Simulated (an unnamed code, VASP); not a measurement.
One calculation of Ba3CaF8, two programs

```
CELL_PARAMETERS angstrom
4.22818 -6.03781 0.00000
4.22818 6.03781 0.00000
0.00000 0.00000 4.26877
ATOMIC_POSITIONS crystal
Ca 0.00000 0.00000 0.00000
F 0.37514 0.62486 0.50000
F 0.11267 0.88733 0.50000
F 0.88779 0.65159 0.00000
F 0.65159 0.88779 0.00000
F 0.34841 0.11221 0.00000
F 0.11221 0.34841 0.00000
F 0.88733 0.11267 0.50000
F 0.62486 0.37514 0.50000
Ba 0.50000 0.00000 0.50000
Ba 0.00000 0.50000 0.50000
Ba 0.50000 0.50000 0.00000
```

Alike in both runs: task single point; functional PBE; k mesh 4 × 4 × 6; occupations fermi-dirac, width 0.02 eV; no spin polarisation.

```csv
,VASP,unnamed code
version,VASP 6.6.1,unnamed code
potentials or method,"VASP PAW PBE potentials, release 64 (Ca_sv, F, Ba_sv)","plane waves, PAW"
plane-wave cutoff (eV),520,420
valence electrons in the cell,96,96
```

```csv
,VASP,unnamed code,unnamed code less VASP
gap on the k mesh at the Fermi level (eV),6.17,6.24,+0.068
pressure (GPa),2.8,1.8,-1.03
rms of the force components (eV/Å),0.005,0.020,+0.0144
```

Neither program's run includes spin-orbit coupling.

Cost of the runs:

|  | VASP | unnamed code |
| --- | --- | --- |
| wall time | not given | 21 s |
| run on | 1 core | 2 threads |
| processor | Intel Xeon 6975P-C (Granite Rapids) | AMD EPYC 7R13 (Zen 3) |
| GPUs | none | 1 NVIDIA H100 GPU |
| launch command | `mpirun -np 1 vasp_std > vasp.out` | not recorded |

Each run was timed once on a host shared with other jobs, which can slow it. A time includes anything else that the run computed. The unnamed code was a development build. These times show the scale of the cost.
